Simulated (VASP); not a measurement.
# CsI (Fm-3m) in VASP: further runs, part 2 of 2

VASP 6.6.1.

## (3) Single point, PBE (62.53 Å³/atom)

This run uses another cell than the first one, of 62.53 Å³/atom.

INCAR

```
  ALGO = Normal
  EDIFF = 1E-6
  ENCUT = 500
  GGA = PE
  GGA_COMPAT = F
  ISIF = 2
  ISMEAR = -1
  LASPH = T
  LCHARG = T
  LELF = T
  LREAL = F
  LVHAR = T
  LWAVE = F
  NBANDS = 15
  NELM = 120
  PREC = Accurate
  SIGMA = 0.03
```

KPOINTS

```
k-points
0
Gamma
  6 6 6
```

POSCAR

```
CsI
1.0
    0.0000000000      3.9691103576      3.9691103576
    3.9691103576      0.0000000000      3.9691103576
    3.9691103576      3.9691103576      0.0000000000
Cs I
1 1
Direct
    0.0000000000      0.0000000000      0.0000000000
    0.5000000000      0.5000000000      0.5000000000
```

Potentials or basis: VASP PAW PBE potentials, release 64 (Cs_sv, I).

The run is started by

```console
$ cat potpaw_PBE.64/Cs_sv/POTCAR potpaw_PBE.64/I/POTCAR > POTCAR
$ mpirun -np 1 vasp_std > vasp.out
```

OUTCAR:

```text
EDIFF = 1E-6
   ENCUT = 500
   GGA = PE
   ISIF = 2
   ISMEAR = -1
   LASPH = T
   LREAL = F
   NELM = 120
   PREC = Accurate

 ion  position               nearest neighbor table
   1  0.000  0.000  0.000-
   2  0.500  0.500  0.500-

  LATTYP: Found a face centered cubic cell.
 ALAT       =     7.9382207152

  Lattice vectors:

 A1 = (   0.0000000000,   3.9691103576,   3.9691103576)
 A2 = (   3.9691103576,   0.0000000000,   3.9691103576)
 A3 = (   3.9691103576,   3.9691103576,   0.0000000000)

Analysis of symmetry for initial positions (statically):
=====================================================================
 Subroutine PRICEL returns:
 Original cell was already a primitive cell.

 Routine SETGRP: Setting up the symmetry group for a
 face centered cubic supercell.

 Subroutine GETGRP returns: Found 48 space group operations
 (whereof 48 operations were pure point group operations)
 out of a pool of 48 trial point group operations.

The static configuration has the point symmetry O_h .

Analysis of symmetry for dynamics (positions and initial velocities):
=====================================================================
 Subroutine PRICEL returns:
 Original cell was already a primitive cell.

 Routine SETGRP: Setting up the symmetry group for a
 face centered cubic supercell.

 Subroutine GETGRP returns: Found 48 space group operations
 (whereof 48 operations were pure point group operations)
 out of a pool of 48 trial point group operations.

The dynamic configuration has the point symmetry O_h .

 Subroutine INISYM returns: Found 48 space group operations
 (whereof 48 operations are pure point group operations),
 and found     1 'primitive' translations

[... 107 lines left out ...]
  Fermi-wavevector in a.u.,A,eV,Ry     =   0.824920  1.558872  9.258662  0.680492
  Thomas-Fermi vector in A             =   1.936688
   LORBIT       =      0    0 simple, 1 ext, 2 COOP (PROOUT), +10 PAW based schemes
   GGA     = PE    functional components
   LHFCALC =     F    Hartree Fock is set to
   AEXX    =    0.0000 exact exchange contribution
   IVDW    =     0    specifies the selected vdW correction
   LEPSILON=     F    determine dielectric tensor
   LRPA    =     F    only Hartree local field effects (RPA)
 non-spin polarized calculation
  energy-cutoff  :      500.00
  volume of cell :      125.06
 maximum number of plane-waves:      3218
 NGX is ok and might be reduce to    42
   NGX = 21   NGY = 21   NGZ = 21

 number of electron      16.0000003 magnetization

 Free energy of the ion-electron system (eV)
  ---------------------------------------------------
  ext. energy  EPLUGINS =         0.00000000
  ---------------------------------------------------
  free energy    TOTEN  =        -5.50515660 eV

  energy without entropy =       -5.50515660  energy(sigma->0) =       -5.50515660

 E-fermi :  -0.2968     XC(G=0):  -6.5416

 val. band max:       -0.9574096307   @ k =   0.0000   0.0000   0.0000
 cond. band min:       2.8395427446   @ k =   0.0000   0.0000   0.0000
 fundamental gap:      3.7969523754
 Fermi energy:        -0.2968362331

 k-point     1 :       0.0000    0.0000    0.0000
  band No.  band energies     occupation
      1     -21.0186      2.00000
      2     -11.1069      2.00000
      3      -7.8090      2.00000
      4      -7.8090      2.00000
      5      -7.8090      2.00000
      6      -0.9574      2.00000
      7      -0.9574      2.00000
      8      -0.9574      2.00000
      9       2.8395      0.00000
     10       4.7045      0.00000
     11       4.7045      0.00000
     12       4.7045      0.00000
     13       5.2252      0.00000
     14       5.2252      0.00000
[... 257 lines left out ...]
      2     -11.0919      2.00000
      3      -7.9179      2.00000
      4      -7.8797      2.00000
      5      -7.8126      2.00000
      6      -1.2668      2.00000
      7      -1.2171      2.00000
      8      -1.1220      2.00000
      9       4.1122      0.00000
     10       5.3016      0.00000
     11       5.4603      0.00000
     12       5.9227      0.00000
     13       6.6591      0.00000
     14       7.2072      0.00000
     15       7.9554      0.00000

------------------------ aborting loop because EDIFF is reached ----------------------------------------

  FORCE on cell =-STRESS in cart. coord.  units (eV):
  Direction    XX          YY          ZZ          XY          YZ          ZX
  --------------------------------------------------------------------------------------
  -------------------------------------------------------------------------------------
  Total       -0.1745226     -0.1745226     -0.1745226      0.0000000     -0.0000000      0.0000000
  in kB       -2.2359024     -2.2359024     -2.2359024      0.0000000     -0.0000000      0.0000000
  external PRESSURE =      -2.2359024 kB  Pullay stress =       0.0000000 kB

 VOLUME and BASIS-vectors are now :
 -----------------------------------------------------------------------------
  energy-cutoff  :      500.00
  volume of cell :      125.06
      direct lattice vectors                 reciprocal lattice vectors
     0.000000000  3.969110358  3.969110358    -0.125972814  0.125972814  0.125972814
     3.969110358  0.000000000  3.969110358     0.125972814 -0.125972814  0.125972814
     3.969110358  3.969110358  0.000000000     0.125972814  0.125972814 -0.125972814

 POSITION                                       TOTAL-FORCE (eV/Angst)
 -----------------------------------------------------------------------------------
      0.00000      0.00000      0.00000         0.000000     -0.000000     -0.000000
      3.96911      3.96911      3.96911        -0.000000      0.000000      0.000000
 -----------------------------------------------------------------------------------
    total drift:                               -0.000000     -0.000000     -0.000000

  FREE ENERGIE OF THE ION-ELECTRON SYSTEM (eV)
  ---------------------------------------------------
  free  energy   TOTEN  =        -5.5051565999 eV

  energy  without entropy=       -5.5051565999  energy(sigma->0) =       -5.50515660
```

OSZICAR:

```text
N       E                     dE             d eps       ncg     rms          rms(c)
DAV:   1     0.890202651079E+02    0.89020E+02   -0.56598E+03   480   0.823E+02
DAV:   2     0.248101948726E+01   -0.86539E+02   -0.79565E+02   751   0.134E+02
DAV:   3    -0.553576311275E+01   -0.80168E+01   -0.79915E+01   620   0.458E+01
DAV:   4    -0.565948989641E+01   -0.12373E+00   -0.12370E+00   593   0.703E+00
DAV:   5    -0.566127758478E+01   -0.17877E-02   -0.17877E-02   645   0.891E-01    0.160E+00
DAV:   6    -0.550677819420E+01    0.15450E+00   -0.16659E-01   592   0.160E+00    0.116E+00
DAV:   7    -0.549043999187E+01    0.16338E-01   -0.13789E-01   620   0.147E+00    0.691E-01
DAV:   8    -0.550408588371E+01   -0.13646E-01   -0.15438E-02   480   0.639E-01    0.960E-02
DAV:   9    -0.550487374219E+01   -0.78786E-03   -0.17118E-03   613   0.187E-01    0.648E-02
DAV:  10    -0.550514906925E+01   -0.27533E-03   -0.35043E-04   480   0.106E-01    0.462E-02
DAV:  11    -0.550514685436E+01    0.22149E-05   -0.46080E-05   613   0.295E-02    0.475E-03
DAV:  12    -0.550515643445E+01   -0.95801E-05   -0.12901E-05   487   0.213E-02    0.539E-03
DAV:  13    -0.550515659995E+01   -0.16550E-06   -0.35008E-07   499   0.345E-03
   1 F= -.55051566E+01 E0= -.55051566E+01  d E =-.200249E-10
```

stdout:

```text
POSCAR found type information on POSCAR CsI
 POSCAR found :  2 types and       2 ions
 scaLAPACK will be used
 LDA part: xc-table for (Slater+PW92), standard interpolation
 POSCAR, INCAR and KPOINTS ok, starting setup
 FFT: planning ... GRIDC
 FFT: planning ... GRID_SOFT
 FFT: planning ... GRID
 WAVECAR not read
 entering main loop
```

Wall time 26 s (1 thread of AMD EPYC 7R43 (Zen 3), shared host); peak memory 0.23 GiB.

What came out:

- Free energy: -5.5052 eV
- Pressure: -0.2 GPa
- Band gap on the k mesh: 3.80 eV

Levels at points of the mesh, in eV from the valence-band top:
```tsv
k point	band 5	band 6	band 7	band 8	band 9	band 10	band 11	band 12
(0.00, 0.00, 0.00)	-6.85	0.00	0.00	0.00	3.80	5.66	5.66	5.66
(0.50, 0.00, 0.00)	-6.82	-0.70	-0.29	-0.29	5.77	6.21	7.23	7.23
(0.50, 0.50, 0.00)	-6.90	-0.29	-0.10	-0.10	4.53	5.72	6.90	7.19
```

Caveat: spin-orbit coupling is left out, which moves the levels of the heavy elements. A k mesh can miss the band edges.
